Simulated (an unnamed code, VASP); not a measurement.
## Y3N: VASP beside the unnamed code

```
Y N
1.0
     0.00000    3.59980    3.59980
     3.59980    0.00000    3.59980
     3.59980    3.59980    0.00000
Y N
3 1
Direct
  0.25000 0.25000 0.25000
  0.75000 0.75000 0.75000
  0.50000 0.50000 0.50000
  0.00000 0.00000 0.00000
```

Alike in both runs: task relaxation of cell and atoms; functional PBE; k mesh 12 × 12 × 12; occupations gaussian, width 0.1 eV; no spin polarisation.

|  | VASP | unnamed code |
| --- | --- | --- |
| version | VASP 6.6.1 | unnamed code |
| potentials or method | VASP PAW PBE potentials, release 64 (Y_sv, N) | scalar-relativistic, plane waves, PAW |
| plane-wave cutoff (eV) | 600 | 420 |
| valence electrons in the cell | 38 | 38 |

The unnamed code gave:

| Property | Result |
| --- | --- |
| gap on the k mesh at the Fermi level, each at its own relaxed structure (eV) | none |
| relaxed volume (Å³/atom) | 23.46 |
| relaxed length of the cell vector where the two differ most in proportion (Å) | 5.101 |

**Question.** Estimate VASP's values.

**Answer.** gap on the k mesh at the Fermi level, each at its own relaxed structure (eV): none; relaxed volume (Å³/atom): 23.38; relaxed length of the cell vector where the two differ most in proportion (Å): 5.095.

A gap of «none» marks a metal or a gap that the smearing closes.

Run times:

|  | VASP | unnamed code |
| --- | --- | --- |
| wall time | not given | 60 s |
| run on | 1 core | 1 thread |
| processor | Intel Xeon 8259CL | Arm Neoverse N1 |
| launch command | `mpirun -np 1 vasp_std > vasp.out` | `dft run input.yaml --threads 1 --pin off --max-ram 2048MiB --backend cpu --events-out ev --progress --plain --runs-dir out` |

Each time is that of a single run on a shared host, so it is rough. The unnamed code's time covers its whole relaxation, of 4 steps. The unnamed code was a development build. These times show the scale of the cost.
